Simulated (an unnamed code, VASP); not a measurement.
# Two plane-wave programs on Re

POSCAR

```
Re
1.0
    0.0000000000      2.0263214968      2.0263214968
    2.0263214968      0.0000000000      2.0263214968
    2.0263214968      2.0263214968      0.0000000000
Re
1
Direct
    0.0000000000      0.0000000000      0.0000000000
```

The input INCAR.step1:

```
ALGO = All
EDIFF = 1E-5
EDIFFG = -0.005
ENCUT = 550
GGA = PE
GGA_COMPAT = False
IBRION = 2
ISEARCH = 1
ISIF = 3
ISMEAR = -1
KPAR = 4
LASPH = True
LCHARG = False
LREAL = False
LWAVE = True
NELM = 300
NELMIN = 4
NSW = 100
PREC = Accurate
SIGMA = 0.05
```

Contents of INCAR.step2:

```
ALGO = All
EDIFF = 1E-7
EDIFFG = -0.005
ENCUT = 550
GGA_COMPAT = False
IBRION = 2
ISEARCH = 1
ISIF = 3
ISMEAR = -1
ISTART = 1
KPAR = 4
LASPH = True
LCHARG = False
LMIXTAU = True
LREAL = False
LWAVE = False
METAGGA = R2SCAN
NELM = 300
NELMIN = 4
NSW = 100
PREC = Accurate
SIGMA = 0.05
```

Contents of KPOINTS:

```
k-points
0
Gamma
  14 14 14
```

Input for the unnamed code:

```yaml
crystal:
  lattice:
    - [0.0, 2.0263214968, 2.0263214968]
    - [2.0263214968, 0.0, 2.0263214968]
    - [2.0263214968, 2.0263214968, 0.0]
  atoms:
    - { symbol: Re, position: [0.0, 0.0, 0.0] }
kpoints:
  mp_grid: { grid: [14, 14, 14] }
scf:
  occupations: { method: fermi_dirac, width: 0.05 }
  n_extra_bands: 2
hamiltonian:
  xc: r2scan
  pseudopotentials: { kind: paw }
output:
  forces: true
  stress: true
  efg: { contact_densities: true }
relax:
  f_tol: 0.005
  max_steps: 80
  cell: {}
```

Alike in both runs: task relaxation of cell and atoms; functional r2SCAN; k mesh 14 × 14 × 14; occupations fermi-dirac, width 0.05 eV; no spin polarisation.

```csv
,VASP,unnamed code
version,VASP 6.6.1,unnamed code
potentials or method,"VASP PAW PBE potentials, release 64 (Re)","PAW with the unnamed code's default frozen-core files, scalar-relativistic"
plane-wave cutoff (eV),550,500
valence electrons in the cell,7,15
```

VASP gave:

```
relaxed volume (Å³/atom)                                                      : 14.76
relaxed length of the cell vector where the two differ most in proportion (Å) : 2.753
```

Question: What did the unnamed code give for the same quantities?

Answer: Relaxed volume (Å³/atom): 14.75; relaxed length of the cell vector where the two differ most in proportion (Å): 2.753.

VASP's potentials were made for PBE, not for r2SCAN. VASP's potentials hold 7 valence electrons a cell and the unnamed code's 15, so a difference there can come from the potentials and not from the codes.

Neither program's run includes spin-orbit coupling.

Time and hardware:

|  | unnamed code | VASP |
| --- | --- | --- |
| wall time | 19 s | not given |
| run on | 1 thread | 4 cores (one MPI rank each) |
| processor | not recorded | Intel Xeon Platinum 8175M (Skylake/Cascade Lake) |
| launch command | `dft run input.yaml --threads 1 --pin off --max-ram 2048MiB --backend cpu --events-out ev --progress --plain --runs-dir out` | `mpirun -np 4 vasp_std > vasp.out` |

Each time is that of a single run on a host shared with other jobs, which can slow it. The unnamed code's time covers its whole relaxation, of 6 steps. The unnamed code was a development build. These times show the scale of the cost.
